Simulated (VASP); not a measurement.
# LaH3 (Pm-3m) in VASP: notebook

The runs below take LaH3 through single point, with PBEsol.

All numbers are computed with VASP 6.6.1; they aren't measurements. Logs are shortened: lines on timing, memory, paths and dates and some standing lists are left out, and cuts for length are marked.

### 1 The cell of the first run

Symmetry: Pm-3m, No. 221, cubic system. Conventional cell: a = 3.464 Å, b = 3.464 Å, c = 3.464 Å, α = 90.00°, β = 90.00°, γ = 90.00°. Within 3.2 Å of La (site symmetry m-3m) lie 12 H at 2.45 Å. Within 3.2 Å of H (site symmetry 4/mmm) lie 4 La at 2.45 Å and 8 H at 2.45 Å.

### 2 Single point, PBEsol

Input file INCAR:

```
SYSTEM = LaH3
ALGO = Normal
EDIFF = 1E-6
ENCUT = 500
GGA = PS
GGA_COMPAT = .FALSE.
ISIF = 2
ISMEAR = -1
LASPH = .TRUE.
LCHARG = .FALSE.
LMAXMIX = 6
LREAL = .FALSE.
LWAVE = .FALSE.
NBANDS = 15
NELM = 200
PREC = Accurate
SIGMA = 0.05
```

Input file KPOINTS:

```
k-points
0
G
  13 13 13
  0 0 0
```

Input file POSCAR:

```
LaH3
1.0
    3.4641130095      0.0000000000      0.0000000000
    0.0000000000      3.4641130095      0.0000000000
    0.0000000000      0.0000000000      3.4641130095
La H
1 3
Direct
    0.0000000000      0.0000000000      0.0000000000
    0.0000000000      0.5000000000      0.5000000000
    0.5000000000      0.0000000000      0.5000000000
    0.5000000000      0.5000000000      0.0000000000
```

Potentials or basis: VASP PAW PBE potentials, release 64 (La, H).

Command:

```console
$ cat potpaw_PBE.64/La/POTCAR potpaw_PBE.64/H/POTCAR > POTCAR
$ mpirun -np 1 vasp_std > vasp.out
```

OUTCAR:

```text
SYSTEM = LaH3
   EDIFF = 1E-6
   ENCUT = 500
   GGA = PS
   ISIF = 2
   ISMEAR = -1
   LASPH = .TRUE.
   LREAL = .FALSE.
   NELM = 200
   PREC = Accurate

 ion  position               nearest neighbor table
   1  0.000  0.000  0.000-
   2  0.000  0.500  0.500-
   3  0.500  0.000  0.500-
   4  0.500  0.500  0.000-

  LATTYP: Found a simple cubic cell.
 ALAT       =     3.4641130095

  Lattice vectors:

 A1 = (   3.4641130095,   0.0000000000,   0.0000000000)
 A2 = (   0.0000000000,   3.4641130095,   0.0000000000)
 A3 = (   0.0000000000,   0.0000000000,   3.4641130095)

Analysis of symmetry for initial positions (statically):
=====================================================================
 Subroutine PRICEL returns:
 Original cell was already a primitive cell.

 Routine SETGRP: Setting up the symmetry group for a
 simple cubic supercell.

 Subroutine GETGRP returns: Found 48 space group operations
 (whereof 48 operations were pure point group operations)
 out of a pool of 48 trial point group operations.

The static configuration has the point symmetry O_h .

Analysis of symmetry for dynamics (positions and initial velocities):
=====================================================================
 Subroutine PRICEL returns:
 Original cell was already a primitive cell.

 Routine SETGRP: Setting up the symmetry group for a
 simple cubic supercell.

 Subroutine GETGRP returns: Found 48 space group operations
 (whereof 48 operations were pure point group operations)
 out of a pool of 48 trial point group operations.

The dynamic configuration has the point symmetry O_h .

 Subroutine INISYM returns: Found 48 space group operations
 (whereof 48 operations are pure point group operations),
 and found     1 'primitive' translations

----------------------------------------------------------------------------------------

                                     Primitive cell

  volume of cell :      41.5696

  direct lattice vectors                    reciprocal lattice vectors
     3.464113010  0.000000000  0.000000000     0.288674185  0.000000000  0.000000000
     0.000000000  3.464113010  0.000000000     0.000000000  0.288674185  0.000000000
     0.000000000  0.000000000  3.464113010     0.000000000  0.000000000  0.288674185

  length of vectors
[... 96 lines left out ...]
   PSTRESS=    0.0 pullay stress
   NELECT =      14.0000    total number of electrons
   NUPDOWN=      -1.0000    fix difference up-down
   EMIN   =  10.00;   EMAX   =-10.00  energy-range for DOS
   EFERMI =   0.00;   METHOD = LEGACY
   ISMEAR =    -1;   SIGMA  =   0.05  broadening in eV -4-tet -1-fermi 0-gaus
   EFERMI_NEDOS =   21; number of points for ismear=-14 and -15
   IALGO  =     38    algorithm
   IMIX   =      4    mixing-type and parameters
     AMIX     =   0.40;   BMIX     =  1.00
     AMIX_MAG =   1.60;   BMIX_MAG =  1.00
  volume/ion in A,a.u.               =      10.39        70.13
  Fermi-wavevector in a.u.,A,eV,Ry     =   1.139005  2.152406 17.651265  1.297331
  Thomas-Fermi vector in A             =   2.275708
   LORBIT       =      0    0 simple, 1 ext, 2 COOP (PROOUT), +10 PAW based schemes
   GGA     = PS    functional components
   LHFCALC =     F    Hartree Fock is set to
   AEXX    =    0.0000 exact exchange contribution
   IVDW    =     0    specifies the selected vdW correction
   LEPSILON=     F    determine dielectric tensor
   LRPA    =     F    only Hartree local field effects (RPA)
 non-spin polarized calculation
  energy-cutoff  :      500.00
  volume of cell :       41.57
 maximum number of plane-waves:      1070
 NGX is ok and might be reduce to    28

 number of electron      14.0000000 magnetization

 Free energy of the ion-electron system (eV)
  ---------------------------------------------------
  ext. energy  EPLUGINS =         0.00000000
  ---------------------------------------------------
  free energy    TOTEN  =       -17.05710381 eV

  energy without entropy =      -17.05710369  energy(sigma->0) =      -17.05710375

 E-fermi :   6.3115     XC(G=0): -10.3251

 val. band max:        5.7530507555   @ k =   0.4615   0.0000   0.0000
 cond. band min:       6.8939427740   @ k =   0.4615   0.0000   0.0000
 fundamental gap:      1.1408920185
 Fermi energy:         6.3115224535

 k-point     1 :       0.0000    0.0000    0.0000
  band No.  band energies     occupation
      1     -25.6498      2.00000
      2      -8.6581      2.00000
      3      -8.6581      2.00000
      4      -8.6581      2.00000
      5      -0.0226      2.00000
      6       3.8381      2.00000
      7       3.8381      2.00000
      8       9.2539      0.00000
      9       9.2539      0.00000
     10       9.2539      0.00000
     11       9.4151      0.00000
     12       9.4151      0.00000
     13       9.4151      0.00000
     14       9.7655      0.00000
[... 401 lines left out ...]
      2      -9.9763      2.00000
      3      -9.6208      2.00000
      4      -8.4160      2.00000
      5       2.3557      2.00000
      6       3.9897      2.00000
      7       5.1655      2.00000
      8       7.9636      0.00000
      9       9.0271      0.00000
     10       9.1193      0.00000
     11       9.4041      0.00000
     12       9.4812      0.00000
     13       9.6836      0.00000
     14       9.8169      0.00000
     15      10.0430      0.00000

 [... further k-points ...]

------------------------ aborting loop because EDIFF is reached ----------------------------------------

  FORCE on cell =-STRESS in cart. coord.  units (eV):
  Direction    XX          YY          ZZ          XY          YZ          ZX
  --------------------------------------------------------------------------------------
  -------------------------------------------------------------------------------------
  Total        0.2394969      0.2394969      0.2394969      0.0000000     -0.0000000      0.0000000
  in kB        9.2306939      9.2306939      9.2306939      0.0000000     -0.0000000      0.0000000
  external PRESSURE =       9.2306939 kB  Pullay stress =       0.0000000 kB

 VOLUME and BASIS-vectors are now :
 -----------------------------------------------------------------------------
  energy-cutoff  :      500.00
  volume of cell :       41.57
      direct lattice vectors                 reciprocal lattice vectors
     3.464113010  0.000000000  0.000000000     0.288674185  0.000000000  0.000000000
     0.000000000  3.464113010  0.000000000     0.000000000  0.288674185  0.000000000
     0.000000000  0.000000000  3.464113010     0.000000000  0.000000000  0.288674185

 POSITION                                       TOTAL-FORCE (eV/Angst)
 -----------------------------------------------------------------------------------
      0.00000      0.00000      0.00000         0.000000      0.000000      0.000000
      0.00000      1.73206      1.73206         0.000000      0.000000      0.000000
      1.73206      0.00000      1.73206         0.000000      0.000000      0.000000
      1.73206      1.73206      0.00000         0.000000      0.000000      0.000000
 -----------------------------------------------------------------------------------
    total drift:                                0.000000      0.000000     -0.000000

  FREE ENERGIE OF THE ION-ELECTRON SYSTEM (eV)
  ---------------------------------------------------
  free  energy   TOTEN  =       -17.0571038124 eV

  energy  without entropy=      -17.0571036949  energy(sigma->0) =      -17.05710375
```

OSZICAR:

```text
N       E                     dE             d eps       ncg     rms          rms(c)
DAV:   1     0.983695906262E+02    0.98370E+02   -0.49276E+03  2608   0.123E+03
DAV:   2    -0.820770331467E+01   -0.10658E+03   -0.93450E+02  2967   0.189E+02
DAV:   3    -0.171381976943E+02   -0.89305E+01   -0.87847E+01  3291   0.827E+01
DAV:   4    -0.176315994515E+02   -0.49340E+00   -0.49219E+00  4650   0.139E+01
DAV:   5    -0.176435321389E+02   -0.11933E-01   -0.11932E-01  3233   0.205E+00    0.526E+00
DAV:   6    -0.171561821024E+02    0.48735E+00   -0.85355E-01  4314   0.545E+00    0.261E+00
DAV:   7    -0.170591182169E+02    0.97064E-01   -0.35864E-01  3800   0.294E+00    0.708E-01
DAV:   8    -0.170568280195E+02    0.22902E-02   -0.25304E-02  4266   0.195E+00    0.196E-01
DAV:   9    -0.170572498216E+02   -0.42180E-03   -0.72557E-03  4249   0.856E-01    0.106E-01
DAV:  10    -0.170570322974E+02    0.21752E-03   -0.13308E-03  4284   0.313E-01    0.426E-02
DAV:  11    -0.170570834623E+02   -0.51165E-04   -0.53966E-04  4555   0.166E-01    0.176E-02
DAV:  12    -0.170571064703E+02   -0.23008E-04   -0.19059E-04  3919   0.944E-02    0.107E-02
DAV:  13    -0.170571031216E+02    0.33487E-05   -0.43396E-05  4510   0.594E-02    0.529E-03
DAV:  14    -0.170571038124E+02   -0.69082E-06   -0.48713E-06  2923   0.147E-02
   1 F= -.17057104E+02 E0= -.17057104E+02  d E =-.117518E-06
```

stdout:

```text
POSCAR found type information on POSCAR LaH
 POSCAR found :  2 types and       4 ions
 scaLAPACK will be used
 -----------------------------------------------------------------------------
|                                                                             |
|                                                                             |
|     You enforced a specific xc type in the INCAR file but a different       |
|     I HOPE YOU KNOW WHAT YOU ARE DOING!                                     |
|                                                                             |
 -----------------------------------------------------------------------------

 LDA part: xc-table for (Slater+PW92), standard interpolation
 POSCAR, INCAR and KPOINTS ok, starting setup
 FFT: planning ... GRIDC
 FFT: planning ... GRID_SOFT
 FFT: planning ... GRID
 WAVECAR not read
 entering main loop
```

It took 46 s on 1 thread of Intel Xeon (Emerald Rapids), shared host; peak memory 0.21 GiB.

What came out:

| Item | Value |
| --- | --- |
| Free energy | -17.0571 eV |
| Pressure | 0.9 GPa |
| Band gap on the k mesh | 1.14 eV |

Levels at points of the mesh, in eV from the valence-band top:
```tsv
k point	band 4	band 5	band 6	band 7	band 8	band 9	band 10	band 11
(0.00, 0.00, 0.00)	-14.41	-5.78	-1.92	-1.92	3.50	3.50	3.50	3.66
```

Caveat: the PAW data sets were made with another functional, which shifts forces and pressure a little; spin-orbit coupling is left out, which moves the levels of the heavy elements; an odd mesh through Γ misses points on the zone boundary, where band edges can lie.

### 3 Single point, PBEsol

This run uses another cell than the first one, of 10.55 Å³/atom.

Changes to INCAR since step 2:

```diff
@@ -9,5 +9,7 @@
 LASPH = .TRUE.
-LCHARG = .FALSE.
+LCHARG = .TRUE.
+LELF = .TRUE.
 LMAXMIX = 6
 LREAL = .FALSE.
+LVHAR = .TRUE.
 LWAVE = .FALSE.
```

KPOINTS is that of step 2.

Input file POSCAR:

```
LaH3
1.0
    3.4816088265      0.0000000000      0.0000000000
    0.0000000000      3.4816088265      0.0000000000
    0.0000000000      0.0000000000      3.4816088265
La H
1 3
Direct
    0.0000000000      0.0000000000      0.0000000000
    0.0000000000      0.5000000000      0.5000000000
    0.5000000000      0.0000000000      0.5000000000
    0.5000000000      0.5000000000      0.0000000000
```

Potentials or basis: VASP PAW PBE potentials, release 64 (La, H).

Command:

```console
$ cat potpaw_PBE.64/La/POTCAR potpaw_PBE.64/H/POTCAR > POTCAR
$ mpirun -np 1 vasp_std > vasp.out
```

It took 36 s on 1 thread of Intel Xeon (Emerald Rapids), shared host; peak memory 0.21 GiB.

Results (log left out):

| Quantity | Value |
| --- | --- |
| Free energy | -17.0593 eV |
| Pressure | -0.2 GPa |
| Band gap on the k mesh | 1.13 eV |

Levels at points of the mesh, in eV from the valence-band top:
```
           k point  band 3  band 4  band 5  band 6  band 7  band 8  band 9  band 10  band 11  band 12
(0.00, 0.00, 0.00)  -14.48  -14.48   -5.76   -1.89   -1.89    3.44    3.44     3.44     3.59     3.59
```

Caveat: the PAW data sets were made with another functional, which shifts forces and pressure a little; spin-orbit coupling is left out, which moves the levels of the heavy elements; an odd mesh through Γ misses points on the zone boundary, where band edges can lie.
